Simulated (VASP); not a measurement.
# AlP (F-43m) in VASP: band structure with TB-mBJ

Aim: the band structure of AlP with TB-mBJ.

Everything below comes from runs of VASP 6.6.1. Logs are shortened: lines on timing, memory, paths and dates and some standing lists are left out, and cuts for length are marked.

### 1 The cell of the first run

The structure is cubic, space group F-43m (No. 216). The conventional cell has a = 5.451 Å, b = 5.451 Å, c = 5.451 Å, α = 90.00°, β = 90.00°, γ = 90.00°. P (site symmetry -43m) has 4 Al at 2.36 Å within 3.1 Å. Al (site symmetry -43m) has 4 P at 2.36 Å within 3.1 Å.

### 2 Band structure, TB-mBJ

Contents of POSCAR:

```
AlP
1.0
    0.0000000000      2.7255000000      2.7255000000
    2.7255000000      0.0000000000      2.7255000000
    2.7255000000      2.7255000000      0.0000000000
P Al
1 1
Direct
    0.7500000000      0.7500000000      0.7500000000
    0.0000000000      0.0000000000      0.0000000000
```

Contents of INCAR.step1:

```
ISMEAR = 0 ; SIGMA = 0.03
LWAVE = T ; LCHARG = F
NBANDS = 26 ; PREC = Accurate
LASPH = T ; LREAL = F
ALGO = Normal ; EDIFF = 1E-7
NELM = 120 ; GGA_COMPAT = F
ENCUT = 510 ; EFERMI = MIDGAP
GGA = PE
```

Contents of INCAR.step2:

```
METAGGA = MBJ ; ISMEAR = 0
SIGMA = 0.03 ; LWAVE = F
LCHARG = F ; NBANDS = 26
PREC = Accurate ; LASPH = T
LREAL = F ; ALGO = Normal
EDIFF = 1E-7 ; NELM = 120
GGA_COMPAT = F ; ENCUT = 510
EFERMI = MIDGAP ; LMIXTAU = T
ISTART = 1
```

Contents of KPOINTS:

```
Automatic mesh
0
Gamma
  11 11 11
  0 0 0
```

Contents of KPOINTS_OPT:

```
path GXWKGLUWLK,UX
32
line-mode
reciprocal
 0.0000000000  0.0000000000  0.0000000000  G
 0.5000000000  0.0000000000  0.5000000000  X

 0.5000000000  0.0000000000  0.5000000000  X
 0.5000000000  0.2500000000  0.7500000000  W

 0.5000000000  0.2500000000  0.7500000000  W
 0.3750000000  0.3750000000  0.7500000000  K

 0.3750000000  0.3750000000  0.7500000000  K
 0.0000000000  0.0000000000  0.0000000000  G

 0.0000000000  0.0000000000  0.0000000000  G
 0.5000000000  0.5000000000  0.5000000000  L

 0.5000000000  0.5000000000  0.5000000000  L
 0.6250000000  0.2500000000  0.6250000000  U

 0.6250000000  0.2500000000  0.6250000000  U
 0.5000000000  0.2500000000  0.7500000000  W

 0.5000000000  0.2500000000  0.7500000000  W
 0.5000000000  0.5000000000  0.5000000000  L

 0.5000000000  0.5000000000  0.5000000000  L
 0.3750000000  0.3750000000  0.7500000000  K

 0.6250000000  0.2500000000  0.6250000000  U
 0.5000000000  0.0000000000  0.5000000000  X
```

Potentials or basis: VASP PAW PBE potentials, release 64 (P, Al).

Run with:

```
> cat potpaw_PBE.64/P/POTCAR potpaw_PBE.64/Al/POTCAR > POTCAR
> cp INCAR.step1 INCAR
> mpirun -np 1 vasp_std > vasp.out
> cp INCAR.step2 INCAR
> mpirun -np 1 vasp_std > vasp.out
```

OUTCAR:

```text
METAGGA = MBJ
   ISMEAR = 0
   PREC = Accurate
   LASPH = T
   LREAL = F
   EDIFF = 1E-7
   NELM = 120
   ENCUT = 510
   EFERMI = MIDGAP
   ISTART = 1

 ion  position               nearest neighbor table
   1  0.750  0.750  0.750-   2 2.36   2 2.36   2 2.36   2 2.36
   2  0.000  0.000  0.000-   1 2.36   1 2.36   1 2.36   1 2.36

  LATTYP: Found a face centered cubic cell.
 ALAT       =     5.4510000000

  Lattice vectors:

 A1 = (   0.0000000000,   2.7255000000,   2.7255000000)
 A2 = (   2.7255000000,   0.0000000000,   2.7255000000)
 A3 = (   2.7255000000,   2.7255000000,   0.0000000000)

Analysis of symmetry for initial positions (statically):
=====================================================================
 Subroutine PRICEL returns:
 Original cell was already a primitive cell.

 Routine SETGRP: Setting up the symmetry group for a
 face centered cubic supercell.

 Subroutine GETGRP returns: Found 24 space group operations
 (whereof 24 operations were pure point group operations)
 out of a pool of 48 trial point group operations.

The static configuration has the point symmetry T_d .

Analysis of symmetry for dynamics (positions and initial velocities):
=====================================================================
 Subroutine PRICEL returns:
 Original cell was already a primitive cell.

 Routine SETGRP: Setting up the symmetry group for a
 face centered cubic supercell.

 Subroutine GETGRP returns: Found 24 space group operations
 (whereof 24 operations were pure point group operations)
 out of a pool of 48 trial point group operations.

The dynamic configuration has the point symmetry T_d .

 Subroutine INISYM returns: Found 24 space group operations
 (whereof 24 operations are pure point group operations),
 and found     1 'primitive' translations

----------------------------------------------------------------------------------------

                                     Primitive cell

  volume of cell :      40.4919

  direct lattice vectors                    reciprocal lattice vectors
     0.000000000  2.725500000  2.725500000    -0.183452578  0.183452578  0.183452578
     2.725500000  0.000000000  2.725500000     0.183452578 -0.183452578  0.183452578
     2.725500000  2.725500000  0.000000000     0.183452578  0.183452578 -0.183452578

  length of vectors
     3.854439064  3.854439064  3.854439064     0.317749185  0.317749185  0.317749185

  position of ions in fractional coordinates (direct lattice)
     0.750000000  0.750000000  0.750000000
     0.000000000  0.000000000  0.000000000

  ion indices of the primitive-cell ions
   primitive index   ion index
                 1           1
                 2           2

----------------------------------------------------------------------------------------

 KPOINTS: Automatic mesh

Automatic generation of k-mesh.
 Grid dimensions read from file:
 generate k-points for:   11   11   11

 Generating k-lattice:

  Cartesian coordinates                     Fractional coordinates (reciprocal lattice)
    -0.016677507  0.016677507  0.016677507     0.090909091  0.000000000  0.000000000
     0.016677507 -0.016677507  0.016677507     0.000000000  0.090909091  0.000000000
     0.016677507  0.016677507 -0.016677507     0.000000000  0.000000000  0.090909091

  Length of vectors
     0.028886290  0.028886290  0.028886290

  Shift w.r.t. Gamma in fractional coordinates (k-lattice)
     0.000000000  0.000000000  0.000000000

 Subroutine IBZKPT returns following result:
 ===========================================

 Found     56 irreducible k-points:

 Following reciprocal coordinates:
            Coordinates               Weight
  0.000000  0.000000  0.000000      1.000000
  0.090909  0.000000  0.000000      8.000000
  0.181818  0.000000  0.000000      8.000000
  0.272727  0.000000  0.000000      8.000000
  0.363636  0.000000  0.000000      8.000000
  0.454545  0.000000  0.000000      8.000000
[... 16 lines left out ...]
 -0.272727  0.181818  0.000000     24.000000
 -0.181818  0.181818  0.000000     12.000000
 [... further k-points ...]
   k-points           NKPTS =     56   k-points in BZ     NKDIM =     56   number of bands    NBANDS=     26
   number of dos      NEDOS =    301   number of ions     NIONS =      2
   total plane-waves  NPLWV =  21952
   dimension x,y,z NGX =    28 NGY =   28 NGZ =   28
   dimension x,y,z NGXF=    56 NGYF=   56 NGZF=   56
   ions per type =               1   1
   NGX,Y,Z   is equivalent  to a cutoff of  12.08, 12.08, 12.08 a.u.
   NGXF,Y,Z  is equivalent  to a cutoff of  24.15, 24.15, 24.15 a.u.
 SYSTEM =  unknown system
   PREC   = accura    normal or accurate (medium, high low for compatibility)
   ISTART =      1    job   : 0-new  1-cont  2-samecut
   ICHARG =      0    charge: 1-file 2-atom 10-const
   ISPIN  =      1    spin polarized calculation?
   LNONCOLLINEAR =      F non collinear calculations
   LSORBIT =      F    spin-orbit coupling
   LASPH  =      T    aspherical Exc in radial PAW
   ENCUT  =  510.0 eV  37.48 Ry    6.12 a.u.   7.10  7.10  7.10*2*pi/ulx,y,z
   NELM   =    120;   NELMIN=  2; NELMDL=  0     # of ELM steps
   EDIFF  = 0.1E-06   stopping-criterion for ELM
   LREAL  =      F    real-space projection
   EDIFFG = 0.1E-05   stopping-criterion for IOM
   NSW    =      0    number of steps for IOM
   IBRION =     -1    ionic relax: 0-MD 1-quasi-New 2-CG
   NFREE  =      0    steps in history (QN), initial steepest desc. (CG)
   ISIF   =      2    stress and relaxation
   ISYM   =      2    0-nonsym 1-usesym 2-fastsym
   POTIM  = 0.5000    time-step for ionic-motion
   TEBEG  =    0.0;   TEEND  =   0.0 temperature during run

   SCALEE = 1.0000    scale energy and forces
   PSTRESS=    0.0 pullay stress
   NELECT =       8.0000    total number of electrons
   NUPDOWN=      -1.0000    fix difference up-down
   EMIN   =  10.00;   EMAX   =-10.00  energy-range for DOS
   EFERMI =   0.00;   METHOD = MIDGAP
   ISMEAR =     0;   SIGMA  =   0.03  broadening in eV -4-tet -1-fermi 0-gaus
   EFERMI_NEDOS =   21; number of points for ismear=-14 and -15
   IALGO  =     38    algorithm
   IMIX   =      4    mixing-type and parameters
     AMIX     =   0.40;   BMIX     =  1.00
     AMIX_MAG =   1.60;   BMIX_MAG =  1.00
  volume/ion in A,a.u.               =      20.25       136.63
  Fermi-wavevector in a.u.,A,eV,Ry     =   0.953488  1.801831 12.369596  0.909140
  Thomas-Fermi vector in A             =   2.082148
   LORBIT       =      0    0 simple, 1 ext, 2 COOP (PROOUT), +10 PAW based schemes
   METAGGA = MBJ    functional components
   LHFCALC =     F    Hartree Fock is set to
   AEXX    =    0.0000 exact exchange contribution

     CMBJ =    1.0000
   IVDW    =     0    specifies the selected vdW correction
   LEPSILON=     F    determine dielectric tensor
   LRPA    =     F    only Hartree local field effects (RPA)

   CSHIFT  =0.1000    complex shift for real part using Kramers Kronig

   OMEGAMAX=  -1.0    maximum frequency
 non-spin polarized calculation
 Gauss-broadening in eV      SIGMA  =   0.03
  energy-cutoff  :      510.00
  volume of cell :       40.49
 maximum number of plane-waves:      1069
   NGX = 15   NGY = 15   NGZ = 15

 number of electron       8.0000000 magnetization

 Free energy of the ion-electron system (eV)
  ---------------------------------------------------
  ext. energy  EPLUGINS =         0.00000000
  ---------------------------------------------------
  free energy    TOTEN  =        49.17444879 eV

  energy without entropy =       49.17444879  energy(sigma->0) =       49.17444879

 E-fermi :   5.4493     XC(G=0):  -8.1761

 val. band max:        4.2283976646   @ k =   0.0000   0.0000   0.0000
 cond. band min:       6.6701758526   @ k =   0.4545   0.4545   0.0000
 fundamental gap:      2.4417781880
 Fermi energy:         5.4492867586

 k-point     1 :       0.0000    0.0000    0.0000
  band No.  band energies     occupation
      1      -7.1424      2.00000
      2       4.2284      2.00000
      3       4.2284      2.00000
      4       4.2284      2.00000
      5       8.5353      0.00000
      6       9.4563      0.00000
[... 8 lines left out ...]
     15      21.6378      0.00000
     16      30.2461      0.00000

 k-point     2 :       0.0909    0.0000    0.0000
  band No.  band energies     occupation
      1      -7.0520      2.00000
      2       3.5882      2.00000
      3       4.1514      2.00000
      4       4.1514      2.00000
      5       8.8153      0.00000
      6       9.6193      0.00000
[... 8 lines left out ...]
     15      22.3667      0.00000
     16      28.6547      0.00000

 k-point     3 :       0.1818    0.0000    0.0000
  band No.  band energies     occupation
      1      -6.7891      2.00000
      2       2.2875      2.00000
      3       3.9655      2.00000
      4       3.9655      2.00000
      5       8.6204      0.00000
      6       9.9475      0.00000
[... 8 lines left out ...]
     15      23.9828      0.00000
     16      25.9255      0.00000

 k-point     4 :       0.2727    0.0000    0.0000
  band No.  band energies     occupation
      1      -6.3849      2.00000
      2       0.9245      2.00000
      3       3.7567      2.00000
      4       3.7567      2.00000
      5       8.2680      0.00000
      6      10.0632      0.00000
[... 8 lines left out ...]
     15      23.4812      0.00000
     16      23.4812      0.00000
[... 324 lines left out ...]
 k-point    22 :      -0.3636    0.1818    0.0000
  band No.  band energies     occupation
      1      -5.4202      2.00000
      2      -0.5488      2.00000
      3       1.9870      2.00000
      4       3.3001      2.00000
      5       8.5563      0.00000
      6      10.1540      0.00000
[... 8 lines left out ...]
     15      22.6954      0.00000
     16      25.4922      0.00000

 k-point    23 :      -0.2727    0.1818    0.0000
  band No.  band energies     occupation
      1      -5.8134      2.00000
      2       0.2068      2.00000
      3       2.0830      2.00000
      4       3.5795      2.00000
      5       8.9552      0.00000
      6      10.2439      0.00000
[... 8 lines left out ...]
     15      23.3832      0.00000
     16      24.1450      0.00000

 k-point    24 :      -0.1818    0.1818    0.0000
  band No.  band energies     occupation
      1      -6.2474      2.00000
      2       1.0937      2.00000
      3       2.5159      2.00000
      4       3.8532      2.00000
      5       9.3173      0.00000
      6      10.0341      0.00000
[... 8 lines left out ...]
     15      23.1622      0.00000
     16      25.2371      0.00000

 [... further k-points ...]

 [bands above 16 left out]

------------------------ aborting loop because EDIFF is reached ----------------------------------------

  FORCE on cell =-STRESS in cart. coord.  units (eV):
  Direction    XX          YY          ZZ          XY          YZ          ZX
  --------------------------------------------------------------------------------------
  -------------------------------------------------------------------------------------
  Total       23.6998517     23.6998517     23.6998517     -0.0000000     -0.0000000     -0.0000000
  in kB      937.7512586    937.7512586    937.7512586     -0.0000000     -0.0000000     -0.0000000
  external PRESSURE =     937.7512586 kB  Pullay stress =       0.0000000 kB

 VOLUME and BASIS-vectors are now :
 -----------------------------------------------------------------------------
  energy-cutoff  :      510.00
  volume of cell :       40.49
      direct lattice vectors                 reciprocal lattice vectors
     0.000000000  2.725500000  2.725500000    -0.183452578  0.183452578  0.183452578
     2.725500000  0.000000000  2.725500000     0.183452578 -0.183452578  0.183452578
     2.725500000  2.725500000  0.000000000     0.183452578  0.183452578 -0.183452578

 POSITION                                       TOTAL-FORCE (eV/Angst)
 -----------------------------------------------------------------------------------
      4.08825      4.08825      4.08825         0.000000      0.000000      0.000000
      0.00000      0.00000      0.00000        -0.000000     -0.000000     -0.000000
 -----------------------------------------------------------------------------------
    total drift:                               -0.000000     -0.000000     -0.000000

  FREE ENERGIE OF THE ION-ELECTRON SYSTEM (eV)
  ---------------------------------------------------
  free  energy   TOTEN  =        49.1744487911 eV

  energy  without entropy=       49.1744487911  energy(sigma->0) =       49.17444879

    CMBJ =    1.1648
```

Wall time 3.3 min (1 thread of AMD EPYC 9R45 (Zen 5), shared host); peak memory 0.19 GiB.

Results:

```yaml
Band_gap_on_the_k_mesh: 2.44 eV (least direct gap 4.31 eV)
Band_gap_along_the_path: 2.39 eV (least direct gap 4.31 eV)
```

Levels at the corners of the path, in eV from the valence-band top:
| point | band 2 | band 3 | band 4 | band 5 | band 6 | band 7 |
| --- | --- | --- | --- | --- | --- | --- |
| Γ | 0.00 | 0.00 | 0.00 | 4.31 | 5.23 | 5.23 |
| X | -5.10 | -2.01 | -2.01 | 2.39 | 3.18 | 12.16 |
| X | -5.10 | -2.01 | -2.01 | 2.39 | 3.18 | 12.16 |
| W | -4.72 | -2.98 | -2.60 | 4.99 | 6.67 | 6.74 |
| W | -4.72 | -2.98 | -2.60 | 4.99 | 6.67 | 6.74 |
| K | -4.82 | -3.20 | -1.65 | 3.21 | 5.78 | 9.27 |
| K | -4.82 | -3.20 | -1.65 | 3.21 | 5.78 | 9.27 |
| Γ | 0.00 | 0.00 | 0.00 | 4.31 | 5.23 | 5.23 |
| Γ | 0.00 | 0.00 | 0.00 | 4.31 | 5.23 | 5.23 |
| L | -5.28 | -0.74 | -0.74 | 3.60 | 5.53 | 5.53 |
| L | -5.28 | -0.74 | -0.74 | 3.60 | 5.53 | 5.53 |
| U | -4.82 | -3.20 | -1.65 | 3.21 | 5.78 | 9.27 |
| U | -4.82 | -3.20 | -1.65 | 3.21 | 5.78 | 9.27 |
| W | -4.72 | -2.98 | -2.60 | 4.99 | 6.67 | 6.74 |
| W | -4.72 | -2.98 | -2.60 | 4.99 | 6.67 | 6.74 |
| L | -5.28 | -0.74 | -0.74 | 3.60 | 5.53 | 5.53 |
| L | -5.28 | -0.74 | -0.74 | 3.60 | 5.53 | 5.53 |
| K | -4.82 | -3.20 | -1.65 | 3.21 | 5.78 | 9.27 |
| U | -4.82 | -3.20 | -1.65 | 3.21 | 5.78 | 9.27 |
| X | -5.10 | -2.01 | -2.01 | 2.39 | 3.18 | 12.16 |
